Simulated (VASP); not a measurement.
# MnGa3 (Fm-3m) in VASP: notebook, part 2 of 2

VASP 6.6.1. The steps go on from the part before.

**3. Single point, PBE**

This run uses another cell than the first one, of 17.11 Å³/atom.

File INCAR:

```
SYSTEM = MnGa3
PREC = Accurate
ENCUT = 520
EDIFF = 1E-7
ISMEAR = 0
SIGMA = 0.1
LREAL = .False.
LASPH = .True.
NELM = 60
ALGO = Fast
ISIF = 2
LWAVE = .False.
LCHARG = .True.
GGA = PE
LELF = .True.
LVHAR = .True.
NBANDS = 34
```

File KPOINTS:

```
regular mesh
0
Gamma
  12 12 12
  0 0 0
```

File POSCAR:

```
MnGa3
1.0
    0.0000000000      3.2467030344      3.2467030344
    3.2467030344      0.0000000000      3.2467030344
    3.2467030344      3.2467030344      0.0000000000
Ga Mn
3 1
Direct
    0.2500000000      0.2500000000      0.2500000000
    0.7500000000      0.7500000000      0.7500000000
    0.5000000000      0.5000000000      0.5000000000
    0.0000000000      0.0000000000      0.0000000000
```

Potentials or basis: VASP PAW PBE potentials, release 64 (Ga_d, Mn_pv).

Command:

```
$ cat potpaw_PBE.64/Ga_d/POTCAR potpaw_PBE.64/Mn_pv/POTCAR > POTCAR
$ mpirun -np 1 vasp_std > vasp.out
```

OUTCAR:

```text
SYSTEM = MnGa3
   PREC = Accurate
   ENCUT = 520
   EDIFF = 1E-7
   ISMEAR = 0
   LREAL = .False.
   LASPH = .True.
   NELM = 60
   ISIF = 2
   GGA = PE

 ion  position               nearest neighbor table
   1  0.250  0.250  0.250-   4 2.81   3 2.81   4 2.81   3 2.81   4 2.81   4 2.81   3 2.81   3 2.81

   2  0.750  0.750  0.750-   3 2.81   3 2.81   4 2.81   4 2.81   3 2.81   3 2.81   4 2.81   4 2.81

   3  0.500  0.500  0.500-   1 2.81   1 2.81   2 2.81   2 2.81   1 2.81   1 2.81   2 2.81   2 2.81

   4  0.000  0.000  0.000-   2 2.81   1 2.81   2 2.81   1 2.81   2 2.81   2 2.81   1 2.81   1 2.81

  LATTYP: Found a face centered cubic cell.
 ALAT       =     6.4934060688

  Lattice vectors:

 A1 = (   0.0000000000,   3.2467030344,   3.2467030344)
 A2 = (   3.2467030344,   0.0000000000,   3.2467030344)
 A3 = (   3.2467030344,   3.2467030344,   0.0000000000)

Analysis of symmetry for initial positions (statically):
=====================================================================
 Subroutine PRICEL returns:
 Original cell was already a primitive cell.

 Routine SETGRP: Setting up the symmetry group for a
 face centered cubic supercell.

[... 172 lines left out ...]
 E-fermi :   6.1837     XC(G=0): -11.4849

 val. band max:        6.1762474812   @ k =  -0.4167   0.2500   0.0833
 cond. band min:       6.1841735825   @ k =   0.3333   0.2500   0.0000
 fundamental gap:      0.0079261013
 Fermi energy:         6.1837236293

 k-point     1 :       0.0000    0.0000    0.0000
  band No.  band energies     occupation
      1     -41.2352      2.00000
      2     -41.2352      2.00000
      3     -41.2352      2.00000
      4      -8.8503      2.00000
      5      -8.8503      2.00000
      6      -8.8410      2.00000
[... 877 lines left out ...]
     33      11.6802      0.00000
     34      12.3579      0.00000

 [... further k-points ...]

------------------------ aborting loop because EDIFF is reached ----------------------------------------

  FORCE on cell =-STRESS in cart. coord.  units (eV):
  Direction    XX          YY          ZZ          XY          YZ          ZX
  --------------------------------------------------------------------------------------
  -------------------------------------------------------------------------------------
  Total       -3.7084410     -3.7084410     -3.7084410     -0.0000000      0.0000000      0.0000000
  in kB      -86.8049028    -86.8049028    -86.8049028     -0.0000000      0.0000000      0.0000000
  external PRESSURE =     -86.8049028 kB  Pullay stress =       0.0000000 kB

 VOLUME and BASIS-vectors are now :
 -----------------------------------------------------------------------------
  energy-cutoff  :      520.00
  volume of cell :       68.45
      direct lattice vectors                 reciprocal lattice vectors
     0.000000000  3.246703034  3.246703034    -0.154002382  0.154002382  0.154002382
     3.246703034  0.000000000  3.246703034     0.154002382 -0.154002382  0.154002382
     3.246703034  3.246703034  0.000000000     0.154002382  0.154002382 -0.154002382

 POSITION                                       TOTAL-FORCE (eV/Angst)
 -----------------------------------------------------------------------------------
      1.62335      1.62335      1.62335        -0.000000      0.000000     -0.000000
      4.87005      4.87005      4.87005         0.000000     -0.000000      0.000000
      3.24670      3.24670      3.24670         0.000000      0.000000     -0.000000
      0.00000      0.00000      0.00000         0.000000      0.000000     -0.000000
 -----------------------------------------------------------------------------------
    total drift:                                0.000000      0.000000      0.000000

  FREE ENERGIE OF THE ION-ELECTRON SYSTEM (eV)
  ---------------------------------------------------
  free  energy   TOTEN  =       -15.8151362800 eV

  energy  without entropy=      -15.7861993754  energy(sigma->0) =      -15.80066783
```

OSZICAR:

```text
N       E                     dE             d eps       ncg     rms          rms(c)
DAV:   1     0.419305232185E+03    0.41931E+03   -0.26344E+04  5464   0.281E+03
DAV:   2     0.306986596944E+02   -0.38861E+03   -0.37849E+03  5024   0.569E+02
DAV:   3    -0.159613411462E+02   -0.46660E+02   -0.45536E+02  5390   0.164E+02
DAV:   4    -0.176563376914E+02   -0.16950E+01   -0.16694E+01  6124   0.331E+01
DAV:   5    -0.176926844605E+02   -0.36347E-01   -0.36306E-01  6064   0.455E+00    0.153E+01
RMM:   6    -0.374659514531E+02   -0.19773E+02   -0.66637E+01  5644   0.387E+01    0.465E+01
RMM:   7    -0.159738781817E+02    0.21492E+02   -0.14396E+01  6303   0.192E+01    0.418E+00
RMM:   8    -0.158312770542E+02    0.14260E+00   -0.10782E+00  6329   0.506E+00    0.155E+00
RMM:   9    -0.158157140341E+02    0.15563E-01   -0.23242E-01  6508   0.222E+00    0.491E-01
RMM:  10    -0.158147325124E+02    0.98152E-03   -0.27798E-02  6802   0.967E-01    0.152E-01
RMM:  11    -0.158150816465E+02   -0.34913E-03   -0.72810E-03  7064   0.535E-01    0.551E-02
RMM:  12    -0.158151539549E+02   -0.72308E-04   -0.10921E-03  7450   0.228E-01    0.694E-02
RMM:  13    -0.158151352216E+02    0.18733E-04   -0.20505E-04  7756   0.879E-02    0.293E-02
RMM:  14    -0.158151348950E+02    0.32663E-06   -0.57254E-05  7928   0.408E-02    0.978E-03
RMM:  15    -0.158151367394E+02   -0.18444E-05   -0.14953E-05  6825   0.211E-02    0.110E-02
RMM:  16    -0.158151361934E+02    0.54600E-06   -0.58269E-06  6047   0.123E-02    0.216E-03
RMM:  17    -0.158151362483E+02   -0.54879E-07   -0.16926E-06  5561   0.658E-03    0.438E-04
RMM:  18    -0.158151362800E+02   -0.31763E-07   -0.50433E-07  4583   0.359E-03
   1 F= -.15815136E+02 E0= -.15800668E+02  d E =-.289369E-01
```

It took 2.5 min on 1 thread of Intel Xeon 6975P-C (Granite Rapids), shared host; peak memory 0.3 GiB.

Results:

| Quantity | Value |
| --- | --- |
| Free energy | -15.8151 eV |
| Pressure | -8.7 GPa |
| Band gap on the k mesh | zero (bands 26 and 27 overlap by 0.53 eV) |

Caveat: the cell stands under tension; the run has no spin polarisation. Spin polarisation is off, so any magnetic state and its effect on volume and gap are missing.

**4. Single point, PBE, collinear spin, ferromagnetic start**

This run uses another cell than the first one, of 14.30 Å³/atom.

File INCAR:

```
SYSTEM = MnGa3
  ALGO = Normal
  EDIFF = 1E-6
  ENCUT = 520
  GGA = PE
  ISIF = 2
  ISMEAR = 0
  ISPIN = 2
  LASPH = .True.
  LCHARG = .True.
  LELF = .True.
  LMAXMIX = 4
  LORBIT = 11
  LREAL = .False.
  LVHAR = .True.
  LWAVE = .False.
  MAGMOM = 0 0 0 4
  NBANDS = 38
  NELM = 150
  PREC = Accurate
  SIGMA = 0.1
```

File KPOINTS:

```
k-points
0
Gamma
  6 6 6
  0 0 0
```

File POSCAR:

```
MnGa3
1.0
    0.0000000000      3.0581257835      3.0581257835
    3.0581257835      0.0000000000      3.0581257835
    3.0581257835      3.0581257835      0.0000000000
Ga Mn
3 1
Direct
    0.2500000000      0.2500000000      0.2500000000
    0.7500000000      0.7500000000      0.7500000000
    0.5000000000      0.5000000000      0.5000000000
    0.0000000000      0.0000000000      0.0000000000
```

Command:

```
$ cat potpaw_PBE.64/Ga_d/POTCAR potpaw_PBE.64/Mn_pv/POTCAR > POTCAR
$ mpirun -np 1 vasp_std > vasp.out
```

It took 49 s on 1 thread of Intel Xeon 6975P-C (Granite Rapids), shared host; peak memory 0.22 GiB.

It converged, with:

```yaml
Free_energy: -16.5273 eV
Pressure: 14.2 GPa
Net_moment: 3.05 μB per cell
Site_moments: Ga -0.02, +0.02 (each value once); Mn +2.92 μB
Valence_electrons_inside_the_program's_atomic_spheres: Ga 11.74, 11.71 (each value once); Mn 11.68
```

Levels at points of the mesh, in eV from the Fermi level:
Spin up:
| k point | band 25 | band 26 | band 27 | band 28 | band 29 | band 30 | band 31 | band 32 |
| --- | --- | --- | --- | --- | --- | --- | --- | --- |
| (0.00, 0.00, 0.00) | -1.23 | 0.37 | 0.37 | 0.37 | 0.99 | 2.23 | 2.23 | 2.23 |
| (0.50, 0.00, 0.00) | -2.25 | -1.84 | -0.18 | -0.18 | 0.80 | 0.80 | 2.13 | 7.04 |
| (0.50, 0.50, 0.00) | -2.29 | -2.16 | -2.16 | -0.87 | 0.06 | 7.33 | 7.33 | 8.03 |
Spin down:
| k point | band 21 | band 22 | band 23 | band 24 | band 25 | band 26 | band 27 | band 28 |
| --- | --- | --- | --- | --- | --- | --- | --- | --- |
| (0.00, 0.00, 0.00) | -2.39 | -2.39 | -1.28 | 0.28 | 0.28 | 0.41 | 0.41 | 0.41 |
| (0.50, 0.00, 0.00) | -2.87 | -2.87 | -1.86 | -0.71 | 0.01 | 0.01 | 0.16 | 0.16 |
| (0.50, 0.50, 0.00) | -5.38 | -4.26 | -4.26 | -1.42 | 0.03 | 0.03 | 0.63 | 1.66 |

Caveat: the cell stands under pressure.

**5. Single point, PBE, collinear spin, ferromagnetic start**

This run uses another cell than the first one, of 16.72 Å³/atom.

File INCAR:

```
ALGO = Fast
EDIFF = 1E-7
ENCUT = 520
GGA = PE
ISIF = 2
ISMEAR = 0
ISPIN = 2
LASPH = T
LCHARG = T
LELF = T
LMAXMIX = 4
LORBIT = 11
LREAL = F
LVHAR = T
LWAVE = F
MAGMOM = 0 0 0 3.19
NBANDS = 38
NELM = 150
PREC = Accurate
SIGMA = 0.1
```

File KPOINTS:

```
k-points
0
Gamma
  6 6 6
```

File POSCAR:

```
MnGa3
1.0
    0.0000000000      3.2220234429      3.2220234429
    3.2220234429      0.0000000000      3.2220234429
    3.2220234429      3.2220234429      0.0000000000
Ga Mn
3 1
Direct
    0.2500000000      0.2500000000      0.2500000000
    0.7500000000      0.7500000000      0.7500000000
    0.5000000000      0.5000000000      0.5000000000
    0.0000000000      0.0000000000      0.0000000000
```

Command:

```
$ cat potpaw_PBE.64/Ga_d/POTCAR potpaw_PBE.64/Mn_pv/POTCAR > POTCAR
$ mpirun -np 1 vasp_std > vasp.out
```

Run time: 83 s. Hardware: 1 thread of Intel Xeon 6975P-C (Granite Rapids), shared host; peak memory 0.26 GiB.

The run converged. Its results:

| Quantity | Value |
| --- | --- |
| Free energy | -16.9081 eV |
| Pressure | 0.3 GPa |
| Net moment | 3.19 μB per cell |
| Site moments | Ga -0.08, -0.06 (each value once); Mn +3.36 μB |
| Valence electrons inside the program's atomic spheres | Ga 11.60, 11.58 (each value once); Mn 11.49 |

Levels at points of the mesh, in eV from the Fermi level:
Spin up:
```csv
k point,band 25,band 26,band 27,band 28,band 29,band 30,band 31,band 32
"(0.00, 0.00, 0.00)",-1.89,-0.01,0.46,0.46,0.46,1.65,1.65,1.65
"(0.50, 0.00, 0.00)",-2.54,-2.27,-0.12,-0.12,0.37,0.37,1.13,5.79
"(0.50, 0.50, 0.00)",-2.55,-2.50,-2.50,-1.42,-0.81,6.40,6.40,6.89
```
Spin down:
```tsv
k point	band 20	band 21	band 22	band 23	band 24	band 25	band 26	band 27	band 28	band 29
(0.00, 0.00, 0.00)	-2.03	-1.97	-1.97	-1.97	0.06	0.36	0.36	0.38	0.38	0.38
(0.50, 0.00, 0.00)	-8.21	-2.42	-2.42	-2.39	-0.70	-0.02	-0.02	0.28	0.28	2.35
(0.50, 0.50, 0.00)	-7.66	-5.22	-3.73	-3.73	-1.58	0.18	0.18	0.66	1.36	1.80
```

**6. Overview**

| spin | cell | k mesh | gap on the mesh (eV) | pressure (GPa) | moment (μB) |
| --- | --- | --- | --- | --- | --- |
| off | a = 4.390 Å, angles 60.0°, 4 atoms | 12 × 12 × 12 | none | 0.2 | - |
| off | a = 4.592 Å, angles 60.0°, 4 atoms | 12 × 12 × 12 | none | -8.7 | - |
| collinear, ferromagnetic start | a = 4.325 Å, angles 60.0°, 4 atoms | 6 × 6 × 6 | none | 14.2 | 3.05 |
| collinear, ferromagnetic start | a = 4.557 Å, angles 60.0°, 4 atoms | 6 × 6 × 6 | none | 0.3 | 3.19 |

Alike in all rows: task single point; level PBE; potentials or basis VASP PAW PBE potentials, release 64 (Ga_d, Mn_pv); cutoff (eV) 520; smearing gaussian 0.1 eV.

Caveats: the cell stands under tension (at least some runs); the cell stands under pressure (at least some runs).

Total energies depend on the potentials used, so only differences within one code and one set of settings carry meaning.

The gap in the log of VASP goes by the Fermi energy; the results here count the filled bands.